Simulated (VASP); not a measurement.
The system is Li3Mg.

```
Li Mg
1.0
     0.00000    3.42888    3.42888
     3.42888    0.00000    3.42888
     3.42888    3.42888    0.00000
Li Mg
3 1
Direct
  0.25000 0.25000 0.25000
  0.50000 0.50000 0.50000
  0.75000 0.75000 0.75000
  0.00000 0.00000 0.00000
```

| Quantity | Value |
| --- | --- |
| Program | VASP 6.6.1 |
| Task | relaxation of cell and atoms |
| Functional | LDA |
| Potentials or basis | VASP PAW LDA potentials, release 64 (Li_sv, Mg) |
| Cutoff | 750 eV |
| k mesh | 6 × 6 × 6 |
| Occupations | gaussian, width 0.1 eV |
| Spin | no spin polarisation |

At the start: pressure -1.4 GPa; volume 20.16 Å³/atom.

**Question.** Where does the relaxation end?

**Answer.** Over 3 steps the energy falls by 6.3 meV/atom and the volume is 18.87 Å³/atom (-6.4 %); space group Fm-3m (No. 225, to 0.1 Å) before and after.

Step by step:
| step | energy change (eV) | largest force (eV/Å) | pressure (GPa) | volume (Å³) |
| --- | --- | --- | --- | --- |
| 1 | 0.0000 | 0.0000 | -1.37 | 80.63 |
| 2 | -0.0145 | 0.0000 | -0.94 | 78.63 |
| 3 | -0.0252 | 0.0000 | -0.12 | 75.47 |

Final structure:
```
Li Mg
1.0
     0.00000    3.35417    3.35417
     3.35417    0.00000    3.35417
     3.35417    3.35417    0.00000
Li Mg
3 1
Cartesian
  1.6771 1.6771 1.6771
  3.3542 3.3542 3.3542
  5.0313 5.0313 5.0313
  0.0000 0.0000 0.0000
```

Time and hardware: the LDA cell relaxation behind this (4 atoms in its input) took 76 s of wall time on one MPI rank of Intel Xeon 8481C. Launch command: `mpirun -np 1 vasp_std > vasp.out`. The host was shared with other jobs, which can slow a run.
